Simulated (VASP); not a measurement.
# K5B12Br2O20 (a cell with a defect) in VASP: further runs

The runs below take K5B12Br2O20 (a cell with a defect) through single point, with LDA.

All numbers are computed with VASP 6.6.1; they aren't measurements. Logs are shortened: lines on timing, memory, paths and dates and some standing lists are left out, and cuts for length are marked.

## Step 1: The cell of the first run

The cell holds a defect, 39 atoms: a = 8.398 Å, b = 8.398 Å, c = 8.398 Å, α = 75.02°, β = 75.02°, γ = 75.02°.

## Step 2: Single point, LDA

INCAR reads:

```
PREC = Accurate
ENCUT = 520
EDIFF = 1E-6
ISMEAR = -1
SIGMA = 0.05
LREAL = Auto
LASPH = True
NELM = 120
ALGO = Normal
ISIF = 2
LWAVE = False
LCHARG = False
GGA = CA
NBANDS = 132
GGA_COMPAT = False
```

KPOINTS reads:

```
regular mesh
0
Gamma
  1 1 1
```

POSCAR reads:

```
K5B12Br2O20
1.0
   -5.1132260000     -2.9521220000      5.9715910000
    5.1132260000     -2.9521220000      5.9715910000
    0.0000000000      5.9042450000      5.9715910000
K B Br O
5 12 2 20
Direct
    0.2950544118      0.2502490385      0.7983920573
    0.8281260718      0.2347628995      0.2388244247
    0.7102454479      0.7133941450      0.3036387823
    0.2907297649      0.7945017476      0.7811220271
    0.7410415817      0.3237903200      0.8381450437
    0.1924980255      0.2070485265      0.4404305997
    0.4543854494      0.1933956164      0.1705770569
    0.1716836146      0.4261609250      0.1530441264
    0.0771540407      0.5063742629      0.4419103107
    0.4593308641      0.0110815593      0.4614162970
    0.4764625402      0.4867104737      0.0448498062
    0.6880937483      0.6879568484      0.9565438493
    0.9605104783      0.7258836497      0.6622931816
    0.6645608940      0.9536543156      0.6475796179
    0.5667728820      0.9991222442      0.9458810486
    0.9948069822      0.5286824652      0.9505748346
    0.9590195706      1.0262178520      0.5362011689
    0.4926936297      0.4846947656      0.5800859863
    1.0048696465      1.0422041981      0.9473542735
    0.2506905397      0.2479916565      0.2302022837
    0.0793895901      0.3947286734      0.0431308247
    0.0205653948      0.1793496926      0.4620190605
    0.5069996258      0.1429828583      0.0154850605
    0.1726469673      0.3566012850      0.4980324172
    0.5143593499      0.0520484722      0.2945855046
    0.2982705833      0.5321933554      0.0516460383
    0.5481253400      0.3346006493      0.1426456411
    0.2972631283      0.0638683986      0.5177129888
    0.0457086492      0.5318009909      0.2727662747
    0.7804760796      0.7884162724      0.7328560431
    0.5601697913      0.8987036249      0.5617606158
    0.5583452851      0.6115406651      0.9469535989
    0.9760805965      0.6432965577      0.5129189123
    0.6264205221      0.8492348471      0.0263564062
    0.0517899012      0.5875573404      0.7906736691
    0.7804923658      0.0560964561      0.5348714808
    0.0369812903      0.8717576135      0.6024831474
    0.8270776164      0.5618243301      0.0317412289
    0.5423989512      0.0237048821      0.7907205038
```

Potentials or basis: VASP PAW LDA potentials, release 64 (K_sv, B, Br, O).

Command:

```sh
> cat potpaw_LDA.64/K_sv/POTCAR potpaw_LDA.64/B/POTCAR potpaw_LDA.64/Br/POTCAR potpaw_LDA.64/O/POTCAR > POTCAR
> mpirun -np 1 vasp_gam > vasp.out
```

OUTCAR:

```text
PREC = Accurate
   ENCUT = 520
   EDIFF = 1E-6
   ISMEAR = -1
   LREAL = Auto
   LASPH = True
   NELM = 120
   ISIF = 2
   GGA = CA

 ion  position               nearest neighbor table
   1  0.295  0.250  0.798-  39 2.43  21 2.68  23 2.70  24 2.81  18 2.87  15 2.97  19 3.17
   2  0.828  0.235  0.239-  36 2.54  27 2.55  22 2.66  21 2.74  38 2.84  17 2.95  19 3.12   5 3.48

   3  0.710  0.713  0.304-  34 2.51  38 2.74  29 2.82  31 2.83  25 2.89  18 3.12
   4  0.291  0.795  0.781-  31 2.70  28 2.73  26 2.73  37 2.77  32 2.84  19 3.04
   5  0.741  0.324  0.838-  27 2.66  23 2.69  11 2.74  32 2.74  19 2.93  18 3.20   2 3.48
   6  0.192  0.207  0.440-  28 1.41  24 1.42  22 1.48  20 1.67
   7  0.454  0.193  0.171-  23 1.40  25 1.44  27 1.52  20 1.63
   8  0.172  0.426  0.153-  21 1.46  26 1.51  20 1.52  29 1.53
   9  0.077  0.506  0.442-  24 1.35  33 1.41  29 1.46
  10  0.459  0.011  0.461-  28 1.32  25 1.34  31 1.36
  11  0.476  0.487  0.045-  32 1.37  27 1.41  26 1.44   5 2.74
  12  0.688  0.688  0.957-  32 1.43  38 1.51  34 1.53  30 1.90
  13  0.961  0.726  0.662-  37 1.44  30 1.48  33 1.55  35 1.56
  14  0.665  0.954  0.648-  36 1.46  31 1.49  39 1.50  30 1.59
  15  0.567  0.999  0.946-  34 1.30  39 1.33  23 1.40   1 2.97
  16  0.995  0.529  0.951-  35 1.31  21 1.34  38 1.39
  17  0.959  0.026  0.536-  37 1.34  22 1.44  36 1.46   2 2.95
  18  0.493  0.485  0.580-   1 2.87   3 3.12   5 3.20
  19  0.005  0.042  0.947-   5 2.93   4 3.04   2 3.12   1 3.17
  20  0.251  0.248  0.230-   8 1.52   7 1.63   6 1.67
  21  0.079  0.395  0.043-  16 1.34   8 1.46   1 2.68   2 2.74
  22  0.021  0.179  0.462-  17 1.44   6 1.48   2 2.66
  23  0.507  0.143  0.015-  15 1.40   7 1.40   5 2.69   1 2.70
  24  0.173  0.357  0.498-   9 1.35   6 1.42   1 2.81
  25  0.514  0.052  0.295-  10 1.34   7 1.44   3 2.89
  26  0.298  0.532  0.052-  11 1.44   8 1.51   4 2.73
  27  0.548  0.335  0.143-  11 1.41   7 1.52   2 2.55   5 2.66
  28  0.297  0.064  0.518-  10 1.32   6 1.41   4 2.73
  29  0.046  0.532  0.273-   9 1.46   8 1.53   3 2.82
  30  0.780  0.788  0.733-  13 1.48  14 1.59  12 1.90
  31  0.560  0.899  0.562-  10 1.36  14 1.49   4 2.70   3 2.83
  32  0.558  0.612  0.947-  11 1.37  12 1.43   5 2.74   4 2.84
  33  0.976  0.643  0.513-   9 1.41  13 1.55
  34  0.626  0.849  0.026-  15 1.30  12 1.53   3 2.51
  35  0.052  0.588  0.791-  16 1.31  13 1.56
  36  0.780  0.056  0.535-  14 1.46  17 1.46   2 2.54
  37  0.037  0.872  0.602-  17 1.34  13 1.44   4 2.77
  38  0.827  0.562  0.032-  16 1.39  12 1.51   3 2.74   2 2.84
  39  0.542  0.024  0.791-  15 1.33  14 1.50   1 2.43

  LATTYP: Found a trigonal (rhomboedric) cell.
 ALAT       =     8.3976189186
 COS(alpha) =     0.2585059890

  Lattice vectors:

 A1 = (  -5.1132260000,  -2.9521220000,   5.9715910000)
 A2 = (   5.1132260000,  -2.9521220000,   5.9715910000)
 A3 = (   0.0000000000,   5.9042450000,   5.9715910000)

Analysis of symmetry for initial positions (statically):
=====================================================================
 Subroutine PRICEL returns:
 Original cell was already a primitive cell.

 Routine SETGRP: Setting up the symmetry group for a
 trigonal (rhombohedral) supercell.

 Subroutine GETGRP returns: Found  1 space group operations
 (whereof  1 operations were pure point group operations)
 out of a pool of 12 trial point group operations.

The static configuration has the point symmetry C_1 .

Analysis of symmetry for dynamics (positions and initial velocities):
=====================================================================
 Subroutine PRICEL returns:
 Original cell was already a primitive cell.

 Routine SETGRP: Setting up the symmetry group for a
 trigonal (rhombohedral) supercell.

 Subroutine GETGRP returns: Found  1 space group operations
 (whereof  1 operations were pure point group operations)
 out of a pool of 12 trial point group operations.

The dynamic configuration has the point symmetry C_1 .

 Subroutine INISYM returns: Found  1 space group operations
 (whereof  1 operations are pure point group operations),
 and found     1 'primitive' translations

----------------------------------------------------------------------------------------

                                     Primitive cell

  volume of cell :     540.8423

  direct lattice vectors                    reciprocal lattice vectors
    -5.113226000 -2.952122000  5.971591000    -0.097785625 -0.056456558  0.055819856
     5.113226000 -2.952122000  5.971591000     0.097785625 -0.056456558  0.055819856
     0.000000000  5.904245000  5.971591000     0.000000000  0.112913117  0.055819847

  length of vectors
     8.397618919  8.397618919  8.397619192     0.125957246  0.125957246  0.125957244

  position of ions in fractional coordinates (direct lattice)
     0.295054412  0.250249039  0.798392057
     0.828126072  0.234762899  0.238824425
     0.710245448  0.713394145  0.303638782
     0.290729765  0.794501748  0.781122027
[... 54 lines left out ...]
   NGXF,Y,Z  is equivalent  to a cutoff of  25.34, 25.34, 25.34 a.u.
 SYSTEM =  unknown system
   PREC   = accura    normal or accurate (medium, high low for compatibility)
   ISTART =      0    job   : 0-new  1-cont  2-samecut
   ICHARG =      2    charge: 1-file 2-atom 10-const
   ISPIN  =      1    spin polarized calculation?
   LNONCOLLINEAR =      F non collinear calculations
   LSORBIT =      F    spin-orbit coupling
   LASPH  =      T    aspherical Exc in radial PAW
   ENCUT  =  520.0 eV  38.22 Ry    6.18 a.u.  15.61 15.61 15.61*2*pi/ulx,y,z
   NELM   =    120;   NELMIN=  2; NELMDL= -5     # of ELM steps
   EDIFF  = 0.1E-05   stopping-criterion for ELM
   LREAL  =      T    real-space projection
   EDIFFG = 0.1E-04   stopping-criterion for IOM
   NSW    =      0    number of steps for IOM
   IBRION =     -1    ionic relax: 0-MD 1-quasi-New 2-CG
   NFREE  =      0    steps in history (QN), initial steepest desc. (CG)
   ISIF   =      2    stress and relaxation
   ISYM   =      2    0-nonsym 1-usesym 2-fastsym
   POTIM  = 0.5000    time-step for ionic-motion
   TEBEG  =    0.0;   TEEND  =   0.0 temperature during run
   PSTRESS=    0.0 pullay stress
   NELECT =     215.0000    total number of electrons
   NUPDOWN=      -1.0000    fix difference up-down
   EMIN   =  10.00;   EMAX   =-10.00  energy-range for DOS
   EFERMI =   0.00;   METHOD = LEGACY
   ISMEAR =    -1;   SIGMA  =   0.05  broadening in eV -4-tet -1-fermi 0-gaus
   EFERMI_NEDOS =   21; number of points for ismear=-14 and -15
   IALGO  =     38    algorithm
   IMIX   =      4    mixing-type and parameters
     AMIX     =   0.40;   BMIX     =  1.00
     AMIX_MAG =   1.60;   BMIX_MAG =  1.00
  volume/ion in A,a.u.               =      13.87        93.58
  Fermi-wavevector in a.u.,A,eV,Ry     =   1.203735  2.274729 19.714531  1.448977
  Thomas-Fermi vector in A             =   2.339480
   LORBIT       =      0    0 simple, 1 ext, 2 COOP (PROOUT), +10 PAW based schemes
   GGA     = CA    functional components
   LHFCALC =     F    Hartree Fock is set to
   AEXX    =    0.0000 exact exchange contribution
   IVDW    =     0    specifies the selected vdW correction
   LEPSILON=     F    determine dielectric tensor
   LRPA    =     F    only Hartree local field effects (RPA)
 non-spin polarized calculation
  energy-cutoff  :      520.00
  volume of cell :      540.84
 maximum number of plane-waves:      7272
 NGX is ok and might be reduce to    64
   NGX = 31   NGY = 31   NGZ = 31

 number of electron     214.9999980 magnetization

 Free energy of the ion-electron system (eV)
  ---------------------------------------------------
  ext. energy  EPLUGINS =         0.00000000
  ---------------------------------------------------
  free energy    TOTEN  =      -301.39224258 eV

  energy without entropy =     -301.23745345  energy(sigma->0) =     -301.31484801

 E-fermi :  -0.7787     XC(G=0):  -9.2000

 val. band max:       -0.8409252762   @ k =   0.0000   0.0000   0.0000
 cond. band min:       4.2984353600   @ k =   0.0000   0.0000   0.0000
 fundamental gap:      5.1393606362
 Fermi energy:        -0.7786853866

 k-point     1 :       0.0000    0.0000    0.0000
  band No.  band energies     occupation
      1     -28.2623      2.00000
      2     -27.4927      2.00000
      3     -27.4067      2.00000
      4     -27.3056      2.00000
      5     -27.2094      2.00000
      6     -20.9042      2.00000
[... 111 lines left out ...]
    118       6.4781      0.00000
    119       6.6634      0.00000
 [bands above 119 left out]

------------------------ aborting loop because EDIFF is reached ----------------------------------------

  FORCE on cell =-STRESS in cart. coord.  units (eV):
  Direction    XX          YY          ZZ          XY          YZ          ZX
  --------------------------------------------------------------------------------------
  -------------------------------------------------------------------------------------
  Total      -19.9393234    -11.3431090    -13.0591627     -0.0282434      6.7707810     -3.8269532
  in kB      -59.0677401    -33.6025352    -38.6861285     -0.0836675     20.0575879    -11.3368680
  external PRESSURE =     -43.7854679 kB  Pullay stress =       0.0000000 kB

 VOLUME and BASIS-vectors are now :
 -----------------------------------------------------------------------------
  energy-cutoff  :      520.00
  volume of cell :      540.84
      direct lattice vectors                 reciprocal lattice vectors
    -5.113226000 -2.952122000  5.971591000    -0.097785625 -0.056456558  0.055819856
     5.113226000 -2.952122000  5.971591000     0.097785625 -0.056456558  0.055819856
     0.000000000  5.904245000  5.971591000     0.000000000  0.112913117  0.055819847

 POSITION                                       TOTAL-FORCE (eV/Angst)
 -----------------------------------------------------------------------------------
     -0.22910      3.10410      8.02400         0.820998      0.294826     -0.410648
     -3.03400     -1.72770      7.77330         0.077890     -0.036721      0.256017
      0.01610     -2.41000     10.31460        -0.261694      0.131571      0.762918
      2.57590      1.40820     11.14510        -0.248077      0.054582     -0.213055
     -2.13350      1.80510     11.36380        -0.060156     -0.789934     -0.362206
      0.07440      1.42090      5.01600         0.927936     -0.143770     -2.329151
[... 31 lines left out ...]
     -1.35630     -3.91280      8.48350         3.464009     -1.068920     -0.878099
     -2.65220      2.99740      8.10240        -0.978164     -3.016717     -1.141522
 -----------------------------------------------------------------------------------
    total drift:                               -0.014014      0.006102      0.004016

  FREE ENERGIE OF THE ION-ELECTRON SYSTEM (eV)
  ---------------------------------------------------
  free  energy   TOTEN  =      -301.3922425795 eV

  energy  without entropy=     -301.2374534488  energy(sigma->0) =     -301.31484801
```

It took 2.1 min on 1 thread of Intel Xeon 8481C, shared host; peak memory 0.42 GiB.

What came out:

```yaml
Free_energy: -301.3922 eV
Pressure: -4.4 GPa
Largest_force: 4.499 eV/Å
Band_gap_on_the_k_mesh: zero (an odd number of electrons rules out a gap without spin polarisation)
```

Forces in eV/Å, atoms in the order of the input:
```
K    0.821  0.295 -0.411
K    0.078 -0.037  0.256
K   -0.262  0.132  0.763
K   -0.248  0.055 -0.213
K   -0.060 -0.790 -0.362
B    0.928 -0.144 -2.329
B   -0.529  0.944  0.335
B    0.319 -0.014  0.156
B    2.636 -1.408 -1.595
B   -1.052 -0.747 -0.303
B    1.931  2.257 -0.288
B   -0.002 -0.946  0.854
B   -0.633  0.250 -1.096
B   -1.481  0.978 -0.469
B    2.130  0.376  0.977
B    1.184  1.279 -1.316
B    2.595 -0.575  0.048
Br  -0.060 -0.478  0.281
Br  -0.136  0.181 -0.030
O   -1.016 -0.205  2.723
O   -1.258 -0.085  1.412
O   -1.670  1.814 -1.258
O   -0.059 -0.759 -1.542
O    0.097  0.380  1.512
O   -0.221 -1.303  0.778
O   -2.120  0.377  0.163
O    2.030 -0.655 -0.887
O    1.917  1.233  0.624
O   -2.247  0.471  0.736
O   -0.211  1.867 -0.289
O   -0.233 -0.321  1.201
O   -0.433 -0.340  1.039
O   -1.269  0.718  0.886
O   -4.017  1.567 -1.287
O    1.662 -2.590 -0.183
O   -0.823  0.573  0.824
O   -0.775 -0.265  0.310
O    3.464 -1.069 -0.878
O   -0.978 -3.017 -1.142
```

Levels at points of the mesh, in eV from the Fermi level:
```tsv
k point	band 105	band 106	band 107	band 108	band 109	band 110	band 111	band 112
(0.00, 0.00, 0.00)	-0.14	-0.12	-0.11	-0.06	5.08	5.94	6.47	6.64
```

Caveat: the k points lie up to 0.79 Å⁻¹ apart, too coarse for converged energies and pressures of a metal; the atoms stand as in a frame of molecular dynamics; an odd number of electrons without spin polarisation forces a metal; a magnetic or distorted state may lie lower.

## Step 3: Single point, LDA

INCAR reads:

```
PREC     = Accurate       # precision mode
ENCUT    = 520            # plane-wave cutoff, eV
EDIFF    = 1E-6           # SCF threshold, eV
ISMEAR   = -1             # smearing method
SIGMA    = 0.05           # smearing width, eV
LREAL    = Auto         
LASPH    = True           # aspherical terms in the spheres
NELM     = 120            # most SCF steps
ALGO     = Normal         # electronic algorithm
ISIF     = 2              # what is computed and relaxed
LWAVE    = False          # write WAVECAR
LCHARG   = True           # write CHGCAR
LELF     = True           # ELF
LVHAR    = True         
NBANDS   = 132            # bands
GGA_COMPAT= False
```

KPOINTS is that of step 2.

POSCAR reads:

```
K5B12Br2O20
1.0
   -5.1132260000     -2.9521220000      5.9715910000
    5.1132260000     -2.9521220000      5.9715910000
    0.0000000000      5.9042450000      5.9715910000
K B Br O
5 12 2 20
Direct
    0.2565079931      0.2648588855      0.7910136914
    0.7906446291      0.2559137176      0.2808433457
    0.7993522467      0.7919205392      0.2812097735
    0.3111607183      0.7776959350      0.7551410351
    0.7774925039      0.2732315931      0.7489637918
    0.1961139903      0.1789232774      0.4436055362
    0.4476509084      0.1933691693      0.1874023645
    0.1781727885      0.4524223523      0.1982292043
    0.0544220754      0.4787725735      0.4888780282
    0.4936964767      0.0486740975      0.4609131403
    0.4585145334      0.4993302533      0.0455561494
    0.6831392207      0.6921354982      0.9465018395
    0.9594800696      0.6819253517      0.6959448761
    0.6922631746      0.9418707609      0.6764730702
    0.5301106943      0.9822127528      0.9719893600
    0.9648277805      0.5337300743      0.9933743623
    0.9976719754      0.9548614287      0.5442383942
    0.4631580645      0.5362821548      0.4852897295
    0.9842300190      1.0147391339      0.9603092036
    0.2716576793      0.2694868384      0.2773978105
    0.0590706645      0.4229700892      0.1055246037
    0.1039258436      0.0656916643      0.4318302470
    0.4320519134      0.0966472198      0.0763322563
    0.1026011263      0.3128206628      0.5359662078
    0.5559180684      0.1038355671      0.2991700416
    0.2909812255      0.5539854424      0.0870127661
    0.5378315062      0.3289809684      0.0818794234
    0.3292768374      0.1153414471      0.5309006350
    0.0928143695      0.5553403756      0.3215198357
    0.7753825600      0.7774947295      0.7731527417
    0.5900107946      0.9429582293      0.5690671002
    0.5593407171      0.6046154614      0.9278816583
    0.9471688835      0.5599182515      0.6100873333
    0.5766082878      0.8155572409      0.0640628031
    0.0440981242      0.5838552169      0.8318921172
    0.8209405286      0.0371300731      0.5675796145
    0.0699418127      0.7940052513      0.6055943028
    0.8054357539      0.6008486693      0.0522883424
    0.5950041009      0.0287862181      0.8073860627
```

Potentials or basis: VASP PAW LDA potentials, release 64 (K_sv, B, Br, O).

Command:

```sh
> cat potpaw_LDA.64/K_sv/POTCAR potpaw_LDA.64/B/POTCAR potpaw_LDA.64/Br/POTCAR potpaw_LDA.64/O/POTCAR > POTCAR
> mpirun -np 1 vasp_gam > vasp.out
```

Wall time 3.4 min (1 thread of Intel Xeon (Emerald Rapids), shared host); peak memory 0.42 GiB.

It converged, with:

```
Free energy            : -302.8089 eV
Pressure               : -3.0 GPa
Largest force          : 3.778 eV/Å
Band gap on the k mesh : zero (an odd number of electrons rules out a gap without spin polarisation)
```

Forces on the atoms (eV/Å):
```
K    0.055  0.116  0.202
K    0.011 -0.504  0.214
K    0.003  0.123 -0.315
K   -0.036  0.111  0.039
K    0.596 -0.163  0.078
B    1.124 -0.336  0.928
B    1.000 -1.800 -0.590
B    0.120 -0.128 -0.943
B    0.603 -0.537 -0.234
B    1.037  2.004  1.199
B   -1.593 -1.148 -0.236
B    1.427  1.626  0.674
B   -0.928  1.315 -0.027
B   -0.088 -0.182  1.050
B   -0.968  2.908  2.208
B   -1.423 -0.654  1.780
B    1.874 -2.538  1.328
Br  -0.383  0.067  0.090
Br  -0.233  0.098  0.264
O    0.702 -2.317 -0.157
O   -0.183  0.244  0.837
O    0.099  2.187 -0.995
O   -0.678 -1.131 -1.356
O    0.274  1.464 -0.971
O   -1.147  0.187 -0.428
O   -0.837 -0.493 -0.287
O    1.510  0.149  0.300
O   -3.012  0.901 -0.049
O   -0.005  1.203 -0.447
O   -1.243  0.080 -0.680
O   -0.479  0.082 -1.949
O   -0.443 -0.072  0.886
O    1.007 -0.637 -0.106
O    0.641 -3.034 -0.981
O   -0.075  0.682 -0.099
O   -3.073  0.160  0.785
O    2.172 -0.543 -0.709
O    0.732  0.452 -1.684
O    1.840  0.058  0.384
```

Stress tensor (GPa, compression positive):
```
-3.37 -0.98 -0.36
-0.98 -2.69  0.84
-0.36  0.84 -2.89
```

Levels at points of the mesh, in eV from the Fermi level:
| k point | band 106 | band 107 | band 108 | band 109 | band 110 | band 111 |
| --- | --- | --- | --- | --- | --- | --- |
| (0.00, 0.00, 0.00) | -0.13 | -0.11 | -0.05 | 4.85 | 5.81 | 6.23 |

Caveat: the k points lie up to 0.79 Å⁻¹ apart, too coarse for converged energies and pressures of a metal; an odd number of electrons without spin polarisation forces a metal; a magnetic or distorted state may lie lower.

The gap in the log of VASP goes by the Fermi energy; the results here count the filled bands.